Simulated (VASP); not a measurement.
# LiH (Fm-3m) in VASP: single point with PBE

Aim: the single point of LiH with PBE.

All numbers are computed with VASP 6.6.1; they aren't measurements. Logs are shortened: lines on timing, memory, paths and dates and some standing lists are left out, and cuts for length are marked.

**1. The cell of the first run**

Symmetry: Fm-3m, No. 225, cubic system. Conventional cell: a = 4.008 Å, b = 4.008 Å, c = 4.008 Å, α = 90.00°, β = 90.00°, γ = 90.00°. Within 2.7 Å of Li (site symmetry m-3m) lie 6 H at 2.00 Å. Within 2.7 Å of H (site symmetry m-3m) lie 6 Li at 2.00 Å.

**2. Single point, PBE**

Contents of INCAR:

```
  ALGO = Normal
  EDIFF = 1E-6
  ENCUT = 750
  GGA = PE
  GGA_COMPAT = False
  ISIF = 2
  ISMEAR = 0
  LASPH = True
  LCHARG = False
  LREAL = False
  LWAVE = False
  NBANDS = 9
  NELM = 120
  PREC = Accurate
  SIGMA = 0.02
```

Contents of KPOINTS:

```
k-points
0
Gamma
  14 14 14
```

Contents of POSCAR:

```
LiH
1.0
    0.0000000000      2.0038120600      2.0038120600
    2.0038120600      0.0000000000      2.0038120600
    2.0038120600      2.0038120600      0.0000000000
Li H
1 1
Direct
    0.0000000000      0.0000000000      0.0000000000
    0.5000000000      0.5000000000      0.5000000000
```

Potentials or basis: VASP PAW PBE potentials, release 64 (Li_sv, H).

Run with:

```console
$ cat potpaw_PBE.64/Li_sv/POTCAR potpaw_PBE.64/H/POTCAR > POTCAR
$ mpirun -np 1 vasp_std > vasp.out
```

OUTCAR:

```text
EDIFF = 1E-6
   ENCUT = 750
   GGA = PE
   ISIF = 2
   ISMEAR = 0
   LASPH = True
   LREAL = False
   NELM = 120
   PREC = Accurate

 ion  position               nearest neighbor table
   1  0.000  0.000  0.000-
   2  0.500  0.500  0.500-

  LATTYP: Found a face centered cubic cell.
 ALAT       =     4.0076241200

  Lattice vectors:

 A1 = (   0.0000000000,   2.0038120600,   2.0038120600)
 A2 = (   2.0038120600,   0.0000000000,   2.0038120600)
 A3 = (   2.0038120600,   2.0038120600,   0.0000000000)

Analysis of symmetry for initial positions (statically):
=====================================================================
 Subroutine PRICEL returns:
 Original cell was already a primitive cell.

 Routine SETGRP: Setting up the symmetry group for a
 face centered cubic supercell.

 Subroutine GETGRP returns: Found 48 space group operations
 (whereof 48 operations were pure point group operations)
 out of a pool of 48 trial point group operations.

The static configuration has the point symmetry O_h .

Analysis of symmetry for dynamics (positions and initial velocities):
=====================================================================
 Subroutine PRICEL returns:
 Original cell was already a primitive cell.

 Routine SETGRP: Setting up the symmetry group for a
 face centered cubic supercell.

 Subroutine GETGRP returns: Found 48 space group operations
 (whereof 48 operations were pure point group operations)
 out of a pool of 48 trial point group operations.

The dynamic configuration has the point symmetry O_h .

 Subroutine INISYM returns: Found 48 space group operations
 (whereof 48 operations are pure point group operations),
 and found     1 'primitive' translations

----------------------------------------------------------------------------------------

                                     Primitive cell

  volume of cell :      16.0917

  direct lattice vectors                    reciprocal lattice vectors
     0.000000000  2.003812060  2.003812060    -0.249524399  0.249524399  0.249524399
     2.003812060  0.000000000  2.003812060     0.249524399 -0.249524399  0.249524399
     2.003812060  2.003812060  0.000000000     0.249524399  0.249524399 -0.249524399

  length of vectors
     2.833818192  2.833818192  2.833818192     0.432188937  0.432188937  0.432188937

  position of ions in fractional coordinates (direct lattice)
[... 82 lines left out ...]
   NSW    =      0    number of steps for IOM
   IBRION =     -1    ionic relax: 0-MD 1-quasi-New 2-CG
   NFREE  =      0    steps in history (QN), initial steepest desc. (CG)
   ISIF   =      2    stress and relaxation
   ISYM   =      2    0-nonsym 1-usesym 2-fastsym
   POTIM  = 0.5000    time-step for ionic-motion
   TEBEG  =    0.0;   TEEND  =   0.0 temperature during run
   PSTRESS=    0.0 pullay stress
   NELECT =       4.0000    total number of electrons
   NUPDOWN=      -1.0000    fix difference up-down
   EMIN   =  10.00;   EMAX   =-10.00  energy-range for DOS
   EFERMI =   0.00;   METHOD = LEGACY
   ISMEAR =     0;   SIGMA  =   0.02  broadening in eV -4-tet -1-fermi 0-gaus
   EFERMI_NEDOS =   21; number of points for ismear=-14 and -15
   IALGO  =     38    algorithm
   IMIX   =      4    mixing-type and parameters
     AMIX     =   0.40;   BMIX     =  1.00
     AMIX_MAG =   1.60;   BMIX_MAG =  1.00
  volume/ion in A,a.u.               =       8.05        54.30
  Fermi-wavevector in a.u.,A,eV,Ry     =   1.029346  1.945181 14.416083  1.059552
  Thomas-Fermi vector in A             =   2.163388
   LORBIT       =      0    0 simple, 1 ext, 2 COOP (PROOUT), +10 PAW based schemes
   GGA     = PE    functional components
   LHFCALC =     F    Hartree Fock is set to
   AEXX    =    0.0000 exact exchange contribution
   IVDW    =     0    specifies the selected vdW correction
   LEPSILON=     F    determine dielectric tensor
   LRPA    =     F    only Hartree local field effects (RPA)
 non-spin polarized calculation
 Gauss-broadening in eV      SIGMA  =   0.02
  energy-cutoff  :      750.00
  volume of cell :       16.09
 maximum number of plane-waves:       761
 NGX is ok and might be reduce to    28

 number of electron       4.0000001 magnetization

 Free energy of the ion-electron system (eV)
  ---------------------------------------------------
  ext. energy  EPLUGINS =         0.00000000
  ---------------------------------------------------
  free energy    TOTEN  =        -6.12689624 eV

  energy without entropy =       -6.12689624  energy(sigma->0) =       -6.12689624

 E-fermi :   0.3497     XC(G=0):  -8.5151

 val. band max:        0.0905923128   @ k =   0.5000   0.5000   0.0000
 cond. band min:       3.0715256449   @ k =   0.5000   0.5000   0.0000
 fundamental gap:      2.9809333322
 Fermi energy:         0.3497462479

 k-point     1 :       0.0000    0.0000    0.0000
  band No.  band energies     occupation
      1     -44.1889      2.00000
      2      -5.3521      2.00000
      3      16.1792      0.00000
      4      17.9904      0.00000
      5      17.9904      0.00000
      6      17.9904      0.00000
      7      22.7070      0.00000
      8      22.7070      0.00000
      9      22.7070      0.00000
[... 265 lines left out ...]
 k-point    24 :       0.2857    0.1429    0.0000
  band No.  band energies     occupation
      1     -44.1615      2.00000
      2      -4.0269      2.00000
      3      10.1903      0.00000
      4      13.2682      0.00000
      5      14.1537      0.00000
      6      17.7814      0.00000
      7      20.1578      0.00000
      8      23.8918      0.00000
      9      26.1784      0.00000

 [... further k-points ...]

------------------------ aborting loop because EDIFF is reached ----------------------------------------

  FORCE on cell =-STRESS in cart. coord.  units (eV):
  Direction    XX          YY          ZZ          XY          YZ          ZX
  --------------------------------------------------------------------------------------
  -------------------------------------------------------------------------------------
  Total       -0.0215699     -0.0215699     -0.0215699     -0.0000000      0.0000000      0.0000000
  in kB       -2.1476189     -2.1476189     -2.1476189     -0.0000000      0.0000000      0.0000000
  external PRESSURE =      -2.1476189 kB  Pullay stress =       0.0000000 kB

 VOLUME and BASIS-vectors are now :
 -----------------------------------------------------------------------------
  energy-cutoff  :      750.00
  volume of cell :       16.09
      direct lattice vectors                 reciprocal lattice vectors
     0.000000000  2.003812060  2.003812060    -0.249524399  0.249524399  0.249524399
     2.003812060  0.000000000  2.003812060     0.249524399 -0.249524399  0.249524399
     2.003812060  2.003812060  0.000000000     0.249524399  0.249524399 -0.249524399

 POSITION                                       TOTAL-FORCE (eV/Angst)
 -----------------------------------------------------------------------------------
      0.00000      0.00000      0.00000         0.000000     -0.000000      0.000000
      2.00381      2.00381      2.00381        -0.000000      0.000000     -0.000000
 -----------------------------------------------------------------------------------
    total drift:                                0.000000      0.000000      0.000000

  FREE ENERGIE OF THE ION-ELECTRON SYSTEM (eV)
  ---------------------------------------------------
  free  energy   TOTEN  =        -6.1268962441 eV

  energy  without entropy=       -6.1268962441  energy(sigma->0) =       -6.12689624
```

OSZICAR:

```text
N       E                     dE             d eps       ncg     rms          rms(c)
DAV:   1    -0.497993856085E+00   -0.49799E+00   -0.18442E+03  1880   0.505E+02
DAV:   2    -0.627824439447E+01   -0.57803E+01   -0.57262E+01  2595   0.646E+01
DAV:   3    -0.636948171814E+01   -0.91237E-01   -0.91193E-01  2342   0.690E+00
DAV:   4    -0.636986693168E+01   -0.38521E-03   -0.38519E-03  2585   0.423E-01
DAV:   5    -0.636986789421E+01   -0.96253E-06   -0.96251E-06  2333   0.180E-02    0.288E+00
DAV:   6    -0.618649044476E+01    0.18338E+00   -0.14927E-01  2104   0.121E+00    0.144E+00
DAV:   7    -0.612513211053E+01    0.61358E-01   -0.19141E-01  2217   0.157E+00    0.218E-01
DAV:   8    -0.612694074096E+01   -0.18086E-02   -0.44042E-03  2258   0.446E-01    0.408E-02
DAV:   9    -0.612689800324E+01    0.42738E-04   -0.13813E-04  2408   0.485E-02    0.732E-03
DAV:  10    -0.612689646945E+01    0.15338E-05   -0.60356E-06  2192   0.179E-02    0.241E-03
DAV:  11    -0.612689624407E+01    0.22538E-06   -0.19351E-07  1427   0.187E-03
   1 F= -.61268962E+01 E0= -.61268962E+01  d E =-.148704E-77
```

It took 18 s on 1 thread of Intel Xeon 8481C, shared host; peak memory 0.16 GiB.

Results:

| Quantity | Value |
| --- | --- |
| Free energy | -6.1269 eV |
| Pressure | -0.2 GPa |
| Band gap on the k mesh | 2.98 eV |

A k mesh can miss the band edges. A hybrid or GW would open this gap; PBE tends to underestimate it.
